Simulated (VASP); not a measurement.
# PC30 (a cell with a defect) in VASP: a series of runs, part 2 of 2

VASP 6.6.1.

## Step 3: Single point, PBE, collinear spin

File INCAR:

```
SYSTEM = PC30
PREC = Accurate
ENCUT = 520
EDIFF = 1E-6
ISMEAR = -1
SIGMA = 0.01
LREAL = Auto
LASPH = .True.
NELM = 200
ALGO = Normal
ISIF = 2
LWAVE = .False.
LCHARG = .False.
ISPIN = 2
MAGMOM = 0 0 0.01 0.01 0.01 0.02 0.01 0.12 0.02 0 0.01 0.01 0 0.01 0.05 0 0.01 0.05 0.01 0.02 0.12 0.01 0 0.02 0.01 0.01 0 0 0.01 0.01 0.02
LORBIT = 11
NUPDOWN = 1.0
GGA = PE
NBANDS = 88
GGA_COMPAT = .False.
```

File KPOINTS:

```
Automatic mesh
0
Gamma
  1 1 1
  0.25 0.25 0.25
```

File POSCAR:

```
PC30
1.0
   -3.5716218700      3.5716218700      3.5716218700
    3.5716218700     -3.5716218700      3.5716218700
    3.5716218700      3.5716218700     -3.5716218700
C P
30 1
Direct
    0.0047991569      0.0079096132      0.0046296606
    0.0071057207      0.2566182686      0.7597903078
    0.0022596653      0.5046123797      0.5076483469
    0.0032872426      0.7573574318      0.2543045900
    0.2534496125      0.0035691875      0.7537348811
    0.2548026192      0.2536238911      0.5076204660
    0.2545959658      0.7573234050      0.0020053992
    0.4944263680      0.0086153243      0.4932736320
    0.5077582103      0.2540439568      0.2543786538
    0.5078286319      0.5045722197      0.0014326159
    0.4889463807      0.7401016609      0.7495427162
    0.7540911748      0.0036919051      0.2524834288
    0.7593229036      0.2557713507      0.0061319455
    0.7537124655      0.5043213284      0.7535109318
    0.7531349298      0.7422627209      0.4898780078
   -0.0006999216      0.0025949099      0.7517462988
    0.0045586065      0.2546901429      0.5054037679
    0.0055089337      0.5161390290      0.2680356855
    0.0049244380      0.7540595213      0.0043733217
    0.2508908308      0.0043350398      0.5035337884
    0.2642452364      0.2497933397      0.2646608974
    0.2696717641      0.5182679612      0.0083180295
    0.2507988939      0.7538017546      0.7564287543
    0.5038622262      0.0047587623      0.2502836044
    0.5051863411      0.2547972252      0.0041359989
    0.5040328496      0.5010381028      0.7558636458
    0.7515204648      0.0017513481     -0.0019069755
    0.7538320098      0.2504587876      0.7532576031
    0.7553544357      0.5010280206      0.5035987247
    0.7563935525      0.7537924889      0.2502458603
    0.3793080398      0.6291721952      0.3789529112
```

Potentials or basis: VASP PAW PBE potentials, release 64 (C, P).

Command:

```sh
> cat potpaw_PBE.64/C/POTCAR potpaw_PBE.64/P/POTCAR > POTCAR
> mpirun -np 1 vasp_std > vasp.out
```

OUTCAR:

```text
SYSTEM = PC30
   PREC = Accurate
   ENCUT = 520
   EDIFF = 1E-6
   ISMEAR = -1
   LREAL = Auto
   LASPH = .True.
   NELM = 200
   ISIF = 2
   ISPIN = 2
   LORBIT = 11
   NUPDOWN = 1.0
   GGA = PE

 ion  position               nearest neighbor table
   1  0.005  0.008  0.005-  27 1.54  16 1.54  19 1.57  21 1.57
   2  0.007  0.257  0.760-  16 1.54  28 1.54  17 1.56  22 1.60
   3  0.002  0.505  0.508-  29 1.51  18 1.51  23 1.54  17 1.55
   4  0.003  0.757  0.254-  30 1.51  18 1.53  20 1.53  19 1.54
   5  0.253  0.004  0.754-  20 1.54  23 1.55  25 1.55  16 1.57
   6  0.255  0.254  0.508-  21 1.52  20 1.53  26 1.54  17 1.55
[... 22 lines left out ...]
  29  0.755  0.501  0.504-   3 1.51  15 1.53   9 1.53  14 1.54
  30  0.756  0.754  0.250-   4 1.51  15 1.51  10 1.54  12 1.55
  31  0.379  0.629  0.379-  11 1.95  22 1.95  18 1.96  15 1.96  21 1.99   8 1.99

  LATTYP: Found a body centered cubic cell.
[... 423 lines left out ...]
      1.80882      1.81724      0.00288         0.011618      0.000158     -0.015672
[... 23 lines left out ...]
      0.88449      0.90307      4.50003        -0.001932     -0.007930      0.014065
      2.24590      0.46106      2.24843        -0.005086     -0.005077     -0.000407
 -----------------------------------------------------------------------------------
    total drift:                                0.081290      0.080294      0.083106

  FREE ENERGIE OF THE ION-ELECTRON SYSTEM (eV)
  ---------------------------------------------------
  free  energy   TOTEN  =      -271.2520354440 eV

  energy  without entropy=     -271.2502663271  energy(sigma->0) =     -271.25115089

 total charge

# of ion       s       p       d       tot
------------------------------------------
    1        0.821   1.720   0.000   2.541
    2        0.820   1.717   0.000   2.536
    3        0.831   1.782   0.000   2.612
    4        0.830   1.778   0.000   2.608
    5        0.822   1.741   0.000   2.562
    6        0.832   1.771   0.000   2.603
[... 23 lines left out ...]
   30        0.831   1.782   0.000   2.612
   31        0.945   1.448   0.000   2.393
--------------------------------------------------
tot         25.738  53.866   0.000  79.604

 magnetization (x)

# of ion       s       p       d       tot
------------------------------------------
    1       -0.001   0.002   0.000   0.002
    2       -0.000   0.001   0.000   0.001
    3        0.000   0.009   0.000   0.009
    4        0.000   0.014   0.000   0.014
    5        0.000   0.009   0.000   0.010
    6        0.000   0.022   0.000   0.022
[... 23 lines left out ...]
   30        0.000   0.008   0.000   0.009
   31       -0.004  -0.005   0.000  -0.009
--------------------------------------------------
tot          0.034   0.615   0.000   0.649
```

stdout:

```text
POSCAR found type information on POSCAR C P
 POSCAR found :  2 types and      31 ions
 scaLAPACK will be used
 LDA part: xc-table for (Slater+PW92), standard interpolation
 POSCAR, INCAR and KPOINTS ok, starting setup
 FFT: planning ... GRIDC
 FFT: planning ... GRID_SOFT
 FFT: planning ... GRID
 WAVECAR not read
 entering main loop
```

Wall time 2.7 min (1 thread of Intel Xeon 8481C, shared host); peak memory 0.39 GiB.

What came out:

```
Free energy                                           : -271.2520 eV
Pressure                                              : 5.2 GPa
Largest force                                         : 0.056 eV/Å
Net moment                                            : 1.00 μB per cell
Site moments                                          : C +0.00, +0.01, +0.02, +0.14, +0.06 (each value once); P -0.01 μB
Valence electrons inside the program's atomic spheres : C 2.54, 2.61, 2.56, 2.60, 2.62, 2.55 (each value once); P 2.39
```

Forces on the atoms (eV/Å):
```
C    0.005  0.008  0.008
C    0.006  0.010  0.003
C    0.004  0.010 -0.023
C   -0.004 -0.006  0.003
C    0.008  0.003 -0.003
C    0.012  0.000 -0.016
C    0.025  0.018 -0.003
C   -0.032  0.018 -0.041
C   -0.008  0.000  0.002
C    0.016  0.025 -0.017
C    0.009  0.009  0.020
C    0.006  0.002 -0.006
C    0.004  0.006  0.007
C   -0.001  0.005  0.006
C    0.021 -0.021 -0.042
C   -0.001 -0.005 -0.007
C    0.000  0.001  0.013
C   -0.036  0.013  0.041
C    0.007  0.003  0.004
C    0.011  0.000  0.002
C    0.021 -0.036  0.033
C   -0.014 -0.007 -0.031
C   -0.013 -0.021  0.012
C   -0.007  0.001  0.012
C    0.001  0.002  0.009
C   -0.025 -0.017  0.009
C   -0.013 -0.015 -0.001
C   -0.003  0.000 -0.006
C    0.009  0.008  0.000
C   -0.002 -0.008  0.014
P   -0.005 -0.005  0.000
```

Caveat: the k points lie up to 1.24 Å⁻¹ apart, too coarse for converged energies, forces and pressures; the total moment is fixed, so each spin has its own Fermi level and the state may be an excited one.
